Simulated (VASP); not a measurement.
# Li4GeN2 (F-43m) in VASP: single point with PBE

Aim: the single point of Li4GeN2 with PBE.

Everything below comes from runs of VASP 6.6.1. Logs are shortened: lines on timing, memory, paths and dates and some standing lists are left out, and cuts for length are marked.

## (1) The cell of the first run

It takes space group F-43m (No. 216, cubic). Conventional cell: a = 7.230 Å, b = 7.230 Å, c = 7.230 Å, α = 90.00°, β = 90.00°, γ = 90.00°. Li (site symmetry 3m) has 1 N at 1.67 Å within 2.2 Å. Within 4.0 Å of Ge (site symmetry -43m) lie 12 Li at 3.02 Å and 8 N at 3.13 Å. N (site symmetry -43m) has 4 Li at 1.67 Å within 2.2 Å. N (site symmetry -43m) has 12 Li at 2.98 Å and 4 Ge at 3.13 Å and 6 N at 3.62 Å within 3.9 Å.

The cell was generated, and may not be a known phase.

## (2) Single point, PBE

Contents of INCAR:

```
PREC = Accurate
ENCUT = 750
EDIFF = 1E-6
ISMEAR = 0
SIGMA = 0.15
LREAL = F
LASPH = T
NELM = 120
ALGO = Normal
ISIF = 2
LWAVE = F
LCHARG = F
GGA = PE
NBANDS = 27
GGA_COMPAT = F
```

Contents of KPOINTS:

```
regular mesh
0
Gamma
  3 3 3
```

Contents of POSCAR:

```
Li4GeN2
1.0
    0.0000000000      3.6150069004      3.6150069004
    3.6150069004      0.0000000000      3.6150069004
    3.6150069004      3.6150069004      0.0000000000
Li Ge N
4 1 2
Direct
    0.6164910974      0.6164910974      0.6164910974
    0.6164910974      0.6164910974      0.1505267077
    0.6164910974      0.1505267077      0.6164910974
    0.1505267077      0.6164910974      0.6164910974
    0.0000000000      0.0000000000      0.0000000000
    0.7500000000      0.7500000000      0.7500000000
    0.2500000000      0.2500000000      0.2500000000
```

Potentials or basis: VASP PAW PBE potentials, release 64 (Li_sv, Ge_d, N).

Run with:

```bash
cat potpaw_PBE.64/Li_sv/POTCAR potpaw_PBE.64/Ge_d/POTCAR potpaw_PBE.64/N/POTCAR > POTCAR
mpirun -np 1 vasp_std > vasp.out
```

OUTCAR:

```text
PREC = Accurate
   ENCUT = 750
   EDIFF = 1E-6
   ISMEAR = 0
   LREAL = F
   LASPH = T
   NELM = 120
   ISIF = 2
   GGA = PE

 ion  position               nearest neighbor table
   1  0.616  0.616  0.616-   6 1.67   3 2.38   4 2.38   2 2.38
   2  0.616  0.616  0.151-   6 1.67   3 2.38   4 2.38   1 2.38
   3  0.616  0.151  0.616-   6 1.67   2 2.38   4 2.38   1 2.38
   4  0.151  0.616  0.616-   6 1.67   2 2.38   3 2.38   1 2.38
   5  0.000  0.000  0.000-
   6  0.750  0.750  0.750-   3 1.67   4 1.67   2 1.67   1 1.67
   7  0.250  0.250  0.250-

  LATTYP: Found a face centered cubic cell.
 ALAT       =     7.2300138008

  Lattice vectors:

 A1 = (   0.0000000000,   3.6150069004,   3.6150069004)
 A2 = (   3.6150069004,   0.0000000000,   3.6150069004)
 A3 = (   3.6150069004,   3.6150069004,   0.0000000000)

Analysis of symmetry for initial positions (statically):
=====================================================================
 Subroutine PRICEL returns:
 Original cell was already a primitive cell.

 Routine SETGRP: Setting up the symmetry group for a
 face centered cubic supercell.

 Subroutine GETGRP returns: Found 24 space group operations
 (whereof 24 operations were pure point group operations)
 out of a pool of 48 trial point group operations.

The static configuration has the point symmetry T_d .

Analysis of symmetry for dynamics (positions and initial velocities):
=====================================================================
 Subroutine PRICEL returns:
 Original cell was already a primitive cell.

 Routine SETGRP: Setting up the symmetry group for a
 face centered cubic supercell.

 Subroutine GETGRP returns: Found 24 space group operations
 (whereof 24 operations were pure point group operations)
 out of a pool of 48 trial point group operations.

The dynamic configuration has the point symmetry T_d .

 Subroutine INISYM returns: Found 24 space group operations
 (whereof 24 operations are pure point group operations),
 and found     1 'primitive' translations

----------------------------------------------------------------------------------------

                                     Primitive cell

  volume of cell :      94.4838

  direct lattice vectors                    reciprocal lattice vectors
     0.000000000  3.615006900  3.615006900    -0.138312322  0.138312322  0.138312322
     3.615006900  0.000000000  3.615006900     0.138312322 -0.138312322  0.138312322
     3.615006900  3.615006900  0.000000000     0.138312322  0.138312322 -0.138312322

  length of vectors
     5.112391787  5.112391787  5.112391787     0.239563970  0.239563970  0.239563970

  position of ions in fractional coordinates (direct lattice)
     0.616491097  0.616491097  0.616491097
     0.616491097  0.616491097  0.150526708
     0.616491097  0.150526708  0.616491097
     0.150526708  0.616491097  0.616491097
     0.000000000  0.000000000  0.000000000
     0.750000000  0.750000000  0.750000000
     0.250000000  0.250000000  0.250000000

  ion indices of the primitive-cell ions
   primitive index   ion index
                 1           1
                 2           2
                 3           3
                 4           4
                 5           5
                 6           6
                 7           7

----------------------------------------------------------------------------------------

 KPOINTS: regular mesh

Automatic generation of k-mesh.
 Grid dimensions read from file:
 generate k-points for:    3    3    3

 Generating k-lattice:

  Cartesian coordinates                     Fractional coordinates (reciprocal lattice)
    -0.046104107  0.046104107  0.046104107     0.333333333  0.000000000  0.000000000
     0.046104107 -0.046104107  0.046104107     0.000000000  0.333333333  0.000000000
     0.046104107  0.046104107 -0.046104107     0.000000000  0.000000000  0.333333333

  Length of vectors
     0.079854657  0.079854657  0.079854657

  Shift w.r.t. Gamma in fractional coordinates (k-lattice)
     0.000000000  0.000000000  0.000000000

 Subroutine IBZKPT returns following result:
 ===========================================

 Found      4 irreducible k-points:

 Following reciprocal coordinates:
            Coordinates               Weight
  0.000000  0.000000  0.000000      1.000000
  0.333333  0.000000  0.000000      8.000000
  0.333333  0.333333  0.000000      6.000000
 -0.333333  0.333333  0.000000     12.000000
   k-points           NKPTS =      4   k-points in BZ     NKDIM =      4   number of bands    NBANDS=     27
   number of dos      NEDOS =    301   number of ions     NIONS =      7
   total plane-waves  NPLWV = 110592
   dimension x,y,z NGX =    48 NGY =   48 NGZ =   48
   dimension x,y,z NGXF=    96 NGYF=   96 NGZF=   96
   ions per type =               4   1   2
   NGX,Y,Z   is equivalent  to a cutoff of  15.61, 15.61, 15.61 a.u.
   NGXF,Y,Z  is equivalent  to a cutoff of  31.22, 31.22, 31.22 a.u.
 SYSTEM =  unknown system
   PREC   = accura    normal or accurate (medium, high low for compatibility)
   ISTART =      0    job   : 0-new  1-cont  2-samecut
   ICHARG =      2    charge: 1-file 2-atom 10-const
   ISPIN  =      1    spin polarized calculation?
   LNONCOLLINEAR =      F non collinear calculations
   LSORBIT =      F    spin-orbit coupling
   LASPH  =      T    aspherical Exc in radial PAW
   ENCUT  =  750.0 eV  55.12 Ry    7.42 a.u.  11.42 11.42 11.42*2*pi/ulx,y,z
   NELM   =    120;   NELMIN=  2; NELMDL= -5     # of ELM steps
   EDIFF  = 0.1E-05   stopping-criterion for ELM
   LREAL  =      F    real-space projection
   EDIFFG = 0.1E-04   stopping-criterion for IOM
   NSW    =      0    number of steps for IOM
   IBRION =     -1    ionic relax: 0-MD 1-quasi-New 2-CG
   NFREE  =      0    steps in history (QN), initial steepest desc. (CG)
   ISIF   =      2    stress and relaxation
   ISYM   =      2    0-nonsym 1-usesym 2-fastsym
   POTIM  = 0.5000    time-step for ionic-motion
   TEBEG  =    0.0;   TEEND  =   0.0 temperature during run
   PSTRESS=    0.0 pullay stress
   NELECT =      36.0000    total number of electrons
   NUPDOWN=      -1.0000    fix difference up-down
   EMIN   =  10.00;   EMAX   =-10.00  energy-range for DOS
   EFERMI =   0.00;   METHOD = LEGACY
   ISMEAR =     0;   SIGMA  =   0.15  broadening in eV -4-tet -1-fermi 0-gaus
   EFERMI_NEDOS =   21; number of points for ismear=-14 and -15
   IALGO  =     38    algorithm
   IMIX   =      4    mixing-type and parameters
     AMIX     =   0.40;   BMIX     =  1.00
     AMIX_MAG =   1.60;   BMIX_MAG =  1.00
  volume/ion in A,a.u.               =      13.50        91.09
  Fermi-wavevector in a.u.,A,eV,Ry     =   1.186834  2.242790 19.164816  1.408574
  Thomas-Fermi vector in A             =   2.322998
   LORBIT       =      0    0 simple, 1 ext, 2 COOP (PROOUT), +10 PAW based schemes
   GGA     = PE    functional components
   LHFCALC =     F    Hartree Fock is set to
   AEXX    =    0.0000 exact exchange contribution
   IVDW    =     0    specifies the selected vdW correction
   LEPSILON=     F    determine dielectric tensor
   LRPA    =     F    only Hartree local field effects (RPA)
 non-spin polarized calculation
 Gauss-broadening in eV      SIGMA  =   0.15
  energy-cutoff  :      750.00
  volume of cell :       94.48
 maximum number of plane-waves:      4477
 NGX is ok and might be reduce to    48

 number of electron      36.0000001 magnetization

 Free energy of the ion-electron system (eV)
  ---------------------------------------------------
  ext. energy  EPLUGINS =         0.00000000
  ---------------------------------------------------
  free energy    TOTEN  =       -23.53114697 eV

  energy without entropy =      -23.50947024  energy(sigma->0) =      -23.52030861

 E-fermi :   1.9027     XC(G=0):  -9.0500

 val. band max:        1.7393925896   @ k =   0.3333   0.3333   0.0000
 cond. band min:       2.0240861054   @ k =   0.3333   0.3333   0.0000
 fundamental gap:      0.2846935157
 Fermi energy:         1.9027114159

 k-point     1 :       0.0000    0.0000    0.0000
  band No.  band energies     occupation
      1     -43.2083      2.00000
      2     -43.0919      2.00000
      3     -43.0919      2.00000
      4     -43.0919      2.00000
      5     -22.9279      2.00000
      6     -22.9279      2.00000
[... 19 lines left out ...]
     26       9.3961      0.00000
     27       9.3961      0.00000

 k-point     2 :       0.3333    0.0000    0.0000
  band No.  band energies     occupation
      1     -43.1933      2.00000
      2     -43.1070      2.00000
      3     -43.0919      2.00000
      4     -43.0919      2.00000
      5     -22.9278      2.00000
      6     -22.9278      2.00000
[... 19 lines left out ...]
     26      10.8986      0.00000
     27      10.8986      0.00000

 k-point     3 :       0.3333    0.3333    0.0000
  band No.  band energies     occupation
      1     -43.1869      2.00000
      2     -43.1133      2.00000
      3     -43.0919      2.00000
      4     -43.0919      2.00000
      5     -22.9278      2.00000
      6     -22.9278      2.00000
[... 19 lines left out ...]
     26       9.2689      0.00000
     27      10.2349      0.00000

 k-point     4 :      -0.3333    0.3333    0.0000
  band No.  band energies     occupation
      1     -43.1792      2.00000
      2     -43.1211      2.00000
      3     -43.0920      2.00000
      4     -43.0919      2.00000
      5     -22.9278      2.00000
      6     -22.9278      2.00000
[... 19 lines left out ...]
     26      10.1868      0.00000
     27      10.6918      0.00000

------------------------ aborting loop because EDIFF is reached ----------------------------------------

  FORCE on cell =-STRESS in cart. coord.  units (eV):
  Direction    XX          YY          ZZ          XY          YZ          ZX
  --------------------------------------------------------------------------------------
  -------------------------------------------------------------------------------------
  Total        0.2114630      0.2114630      0.2114630      0.0000000     -0.0000000      0.0000000
  in kB        3.5858122      3.5858122      3.5858122      0.0000000     -0.0000000      0.0000000
  external PRESSURE =       3.5858122 kB  Pullay stress =       0.0000000 kB

 VOLUME and BASIS-vectors are now :
 -----------------------------------------------------------------------------
  energy-cutoff  :      750.00
  volume of cell :       94.48
      direct lattice vectors                 reciprocal lattice vectors
     0.000000000  3.615006900  3.615006900    -0.138312322  0.138312322  0.138312322
     3.615006900  0.000000000  3.615006900     0.138312322 -0.138312322  0.138312322
     3.615006900  3.615006900  0.000000000     0.138312322  0.138312322 -0.138312322

 POSITION                                       TOTAL-FORCE (eV/Angst)
 -----------------------------------------------------------------------------------
      4.45724      4.45724      4.45724        -0.071015     -0.071015     -0.071015
      2.77277      2.77277      4.45724         0.071015      0.071015     -0.071015
      2.77277      4.45724      2.77277         0.071015     -0.071015      0.071015
      4.45724      2.77277      2.77277        -0.071015      0.071015      0.071015
      0.00000      0.00000      0.00000         0.000000      0.000000      0.000000
      5.42251      5.42251      5.42251         0.000000      0.000000      0.000000
      1.80750      1.80750      1.80750         0.000000      0.000000      0.000000
 -----------------------------------------------------------------------------------
    total drift:                               -0.000000     -0.000000     -0.000000

  FREE ENERGIE OF THE ION-ELECTRON SYSTEM (eV)
  ---------------------------------------------------
  free  energy   TOTEN  =       -23.5311469711 eV

  energy  without entropy=      -23.5094702445  energy(sigma->0) =      -23.52030861
```

Run time: 29 s. Hardware: 1 thread of Intel Xeon (Emerald Rapids), shared host; peak memory 0.32 GiB.

Results:

* Free energy: -23.5311 eV
* Pressure: 0.4 GPa
* Largest force: 0.123 eV/Å
* Band gap on the k mesh: 0.28 eV

Forces on the atoms (eV/Å):
```
Li  -0.071 -0.071 -0.071
Li   0.071  0.071 -0.071
Li   0.071 -0.071  0.071
Li  -0.071  0.071  0.071
Ge   0.000  0.000  0.000
N    0.000  0.000  0.000
N    0.000  0.000  0.000
```

Caveat: the k points lie up to 0.50 Å⁻¹ apart; an odd mesh through Γ misses points on the zone boundary, where band edges can lie.
